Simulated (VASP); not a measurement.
# MgO (Fm-3m) in VASP: single point with PBE

Aim: the single point of MgO with PBE.

Everything below comes from runs of VASP 6.6.1. Logs are shortened: lines on timing, memory, paths and dates and some standing lists are left out, and cuts for length are marked.

## Step 1: The cell of the first run

It takes space group Fm-3m (No. 225, cubic). Conventional cell: a = 4.222 Å, b = 4.222 Å, c = 4.222 Å, α = 90.00°, β = 90.00°, γ = 90.00°. Within 2.8 Å of Mg (site symmetry m-3m) lie 6 O at 2.11 Å. O (site symmetry m-3m) has 6 Mg at 2.11 Å within 2.8 Å.

## Step 2: Single point, PBE

INCAR

```
SYSTEM = MgO
PREC = Accurate ; ENCUT = 840
EDIFF = 1E-6 ; ISMEAR = -5
SIGMA = 0.1 ; LREAL = .False.
LASPH = .True. ; NELM = 120
ALGO = Normal ; ISIF = 2
LWAVE = .False. ; LCHARG = .False.
GGA = PE ; NBANDS = 15
GGA_COMPAT = .False.
```

KPOINTS

```
regular mesh
0
Gamma
  8 8 8
  0 0 0
```

POSCAR

```
MgO
1.0
    0.0000000000      2.1110000000      2.1110000000
    2.1110000000      0.0000000000      2.1110000000
    2.1110000000      2.1110000000      0.0000000000
Mg O
1 1
Direct
    0.0000000000      0.0000000000      0.0000000000
    0.5000000000      0.5000000000      0.5000000000
```

Potentials or basis: VASP PAW PBE potentials, release 64 (Mg_sv, O).

The run is started by

```sh
cat potpaw_PBE.64/Mg_sv/POTCAR potpaw_PBE.64/O/POTCAR > POTCAR
mpirun -np 1 vasp_std > vasp.out
```

OUTCAR:

```text
SYSTEM = MgO
   PREC = Accurate
   ENCUT = 840
   EDIFF = 1E-6
   ISMEAR = -5
   LREAL = .False.
   LASPH = .True.
   NELM = 120
   ISIF = 2
   GGA = PE

 ion  position               nearest neighbor table
   1  0.000  0.000  0.000-   2 2.11   2 2.11   2 2.11   2 2.11   2 2.11   2 2.11
   2  0.500  0.500  0.500-   1 2.11   1 2.11   1 2.11   1 2.11   1 2.11   1 2.11

  LATTYP: Found a face centered cubic cell.
 ALAT       =     4.2220000000

  Lattice vectors:

 A1 = (   0.0000000000,   2.1110000000,   2.1110000000)
 A2 = (   2.1110000000,   0.0000000000,   2.1110000000)
 A3 = (   2.1110000000,   2.1110000000,   0.0000000000)

Analysis of symmetry for initial positions (statically):
=====================================================================
 Subroutine PRICEL returns:
 Original cell was already a primitive cell.

 Routine SETGRP: Setting up the symmetry group for a
 face centered cubic supercell.

 Subroutine GETGRP returns: Found 48 space group operations
 (whereof 48 operations were pure point group operations)
 out of a pool of 48 trial point group operations.

The static configuration has the point symmetry O_h .

Analysis of symmetry for dynamics (positions and initial velocities):
=====================================================================
 Subroutine PRICEL returns:
 Original cell was already a primitive cell.

 Routine SETGRP: Setting up the symmetry group for a
 face centered cubic supercell.

 Subroutine GETGRP returns: Found 48 space group operations
 (whereof 48 operations were pure point group operations)
 out of a pool of 48 trial point group operations.

The dynamic configuration has the point symmetry O_h .

 Subroutine INISYM returns: Found 48 space group operations
 (whereof 48 operations are pure point group operations),
 and found     1 'primitive' translations

----------------------------------------------------------------------------------------

                                     Primitive cell

  volume of cell :      18.8146

  direct lattice vectors                    reciprocal lattice vectors
     0.000000000  2.111000000  2.111000000    -0.236854571  0.236854571  0.236854571
     2.111000000  0.000000000  2.111000000     0.236854571 -0.236854571  0.236854571
     2.111000000  2.111000000  0.000000000     0.236854571  0.236854571 -0.236854571

  length of vectors
     2.985404830  2.985404830  2.985404830     0.410244151  0.410244151  0.410244151

  position of ions in fractional coordinates (direct lattice)
     0.000000000  0.000000000  0.000000000
     0.500000000  0.500000000  0.500000000
[... 85 lines left out ...]
   ISIF   =      2    stress and relaxation
   ISYM   =      2    0-nonsym 1-usesym 2-fastsym
   POTIM  = 0.5000    time-step for ionic-motion
   TEBEG  =    0.0;   TEEND  =   0.0 temperature during run
   PSTRESS=    0.0 pullay stress
   NELECT =      16.0000    total number of electrons
   NUPDOWN=      -1.0000    fix difference up-down
   EMIN   =  10.00;   EMAX   =-10.00  energy-range for DOS
   EFERMI =   0.00;   METHOD = LEGACY
   ISMEAR =    -5;   SIGMA  =   0.10  broadening in eV -4-tet -1-fermi 0-gaus
   EFERMI_NEDOS =   21; number of points for ismear=-14 and -15
   IALGO  =     38    algorithm
   IMIX   =      4    mixing-type and parameters
     AMIX     =   0.40;   BMIX     =  1.00
     AMIX_MAG =   1.60;   BMIX_MAG =  1.00
  volume/ion in A,a.u.               =       9.41        63.48
  Fermi-wavevector in a.u.,A,eV,Ry     =   1.551017  2.930997 32.730911  2.405654
  Thomas-Fermi vector in A             =   2.655597
   LORBIT       =      0    0 simple, 1 ext, 2 COOP (PROOUT), +10 PAW based schemes
   GGA     = PE    functional components
   LHFCALC =     F    Hartree Fock is set to
   AEXX    =    0.0000 exact exchange contribution
   IVDW    =     0    specifies the selected vdW correction
   LEPSILON=     F    determine dielectric tensor
   LRPA    =     F    only Hartree local field effects (RPA)
 non-spin polarized calculation
 Fermi weights with tetrahedron method with Bloechl corrections
  energy-cutoff  :      840.00
  volume of cell :       18.81
 maximum number of plane-waves:      1056
   NGX = 15   NGY = 15   NGZ = 15

 number of electron      15.9999996 magnetization

 Free energy of the ion-electron system (eV)
  ---------------------------------------------------
  ext. energy  EPLUGINS =         0.00000000
  ---------------------------------------------------
  free energy    TOTEN  =       -11.87870218 eV

  energy without entropy =      -11.87870218  energy(sigma->0) =      -11.87870218

 E-fermi :   3.0502     XC(G=0): -11.3556

 val. band max:        2.8648314042   @ k =   0.0000   0.0000   0.0000
 cond. band min:       7.5362700113   @ k =   0.0000   0.0000   0.0000
 fundamental gap:      4.6714386071
 Fermi energy:         3.0502381549

 k-point     1 :       0.0000    0.0000    0.0000
  band No.  band energies     occupation
      1     -69.4278      2.00000
      2     -36.1534      2.00000
      3     -36.1534      2.00000
      4     -36.1534      2.00000
      5     -14.3478      2.00000
      6       2.8648      2.00000
      7       2.8648      2.00000
      8       2.8648      2.00000
      9       7.5363      0.00000
     10      18.6306      0.00000
     11      18.6306      0.00000
     12      18.6306      0.00000
     13      22.5249      0.00000
     14      24.2979      0.00000
[... 401 lines left out ...]
      2     -36.2241      2.00000
      3     -36.1826      2.00000
      4     -36.1690      2.00000
      5     -12.9180      2.00000
      6      -1.0954      2.00000
      7       0.9554      2.00000
      8       1.8888      2.00000
      9      12.4937      0.00000
     10      15.0044      0.00000
     11      16.3114      0.00000
     12      19.6981      0.00000
     13      23.3178      0.00000
     14      24.8642      0.00000
     15      28.9452      0.00000

 [... further k-points ...]
[... 5 lines left out ...]
  --------------------------------------------------------------------------------------
  -------------------------------------------------------------------------------------
  Total        0.4223595      0.4223595      0.4223595     -0.0000000     -0.0000000      0.0000000
  in kB       35.9664941     35.9664941     35.9664941     -0.0000000     -0.0000000      0.0000000
  external PRESSURE =      35.9664941 kB  Pullay stress =       0.0000000 kB

 VOLUME and BASIS-vectors are now :
 -----------------------------------------------------------------------------
  energy-cutoff  :      840.00
  volume of cell :       18.81
      direct lattice vectors                 reciprocal lattice vectors
     0.000000000  2.111000000  2.111000000    -0.236854571  0.236854571  0.236854571
     2.111000000  0.000000000  2.111000000     0.236854571 -0.236854571  0.236854571
     2.111000000  2.111000000  0.000000000     0.236854571  0.236854571 -0.236854571

 POSITION                                       TOTAL-FORCE (eV/Angst)
 -----------------------------------------------------------------------------------
      0.00000      0.00000      0.00000         0.000000     -0.000000      0.000000
      2.11100      2.11100      2.11100        -0.000000      0.000000     -0.000000
 -----------------------------------------------------------------------------------
    total drift:                                0.000000      0.000000      0.000000

  FREE ENERGIE OF THE ION-ELECTRON SYSTEM (eV)
  ---------------------------------------------------
  free  energy   TOTEN  =       -11.8787021772 eV

  energy  without entropy=      -11.8787021772  energy(sigma->0) =      -11.87870218
```

OSZICAR:

```text
N       E                     dE             d eps       ncg     rms          rms(c)
DAV:   1     0.161514347914E+03    0.16151E+03   -0.13599E+04   870   0.176E+03
DAV:   2    -0.727998856467E+01   -0.16879E+03   -0.15871E+03  1031   0.435E+02
DAV:   3    -0.133186280303E+02   -0.60386E+01   -0.59863E+01  1159   0.792E+01
DAV:   4    -0.134775666016E+02   -0.15894E+00   -0.15890E+00   968   0.108E+01
DAV:   5    -0.134814082593E+02   -0.38417E-02   -0.38416E-02  1144   0.141E+00    0.861E+00
DAV:   6    -0.119017612588E+02    0.15796E+01   -0.25906E+00   961   0.148E+01    0.283E+00
DAV:   7    -0.118896614006E+02    0.12100E-01   -0.14016E-01  1045   0.344E+00    0.173E+00
DAV:   8    -0.118797773896E+02    0.98840E-02   -0.39044E-02  1045   0.225E+00    0.347E-01
DAV:   9    -0.118785129610E+02    0.12644E-02   -0.38131E-03   996   0.570E-01    0.100E-01
DAV:  10    -0.118787117049E+02   -0.19874E-03   -0.29353E-04  1073   0.185E-01    0.484E-02
DAV:  11    -0.118787020256E+02    0.96792E-05   -0.25977E-05  1087   0.505E-02    0.614E-03
DAV:  12    -0.118787021772E+02   -0.15153E-06   -0.58399E-07   813   0.107E-02
   1 F= -.11878702E+02 E0= -.11878702E+02  d E =0.000000E+00
```

stdout:

```text
POSCAR found type information on POSCAR MgO
 POSCAR found :  2 types and       2 ions
 scaLAPACK will be used
 LDA part: xc-table for (Slater+PW92), standard interpolation
 POSCAR, INCAR and KPOINTS ok, starting setup
 FFT: planning ... GRIDC
 FFT: planning ... GRID_SOFT
 FFT: planning ... GRID
 WAVECAR not read
 entering main loop
```

Run time: 12 s. Hardware: 1 thread of Intel Xeon Platinum 8259CL at 2.50GHz (Skylake/Cascade Lake), shared host; peak memory 0.16 GiB.

What came out:

```
Free energy            : -11.8787 eV
Pressure               : 3.6 GPa
Band gap on the k mesh : 4.67 eV
```

Levels at points of the mesh, in eV from the valence-band top:
```
           k point  band 5  band 6  band 7  band 8  band 9  band 10  band 11  band 12
(0.00, 0.00, 0.00)  -17.21    0.00    0.00    0.00    4.67    15.77    15.77    15.77
(0.50, 0.00, 0.00)  -15.92   -4.58   -0.65   -0.65    7.86    12.54    16.26    16.26
(0.50, 0.50, 0.00)  -15.70   -4.02   -1.33   -1.33    9.12     9.93    13.03    18.89
```

Caveat: the cell stands under pressure. As with any semilocal functional, this PBE gap is likely too small.
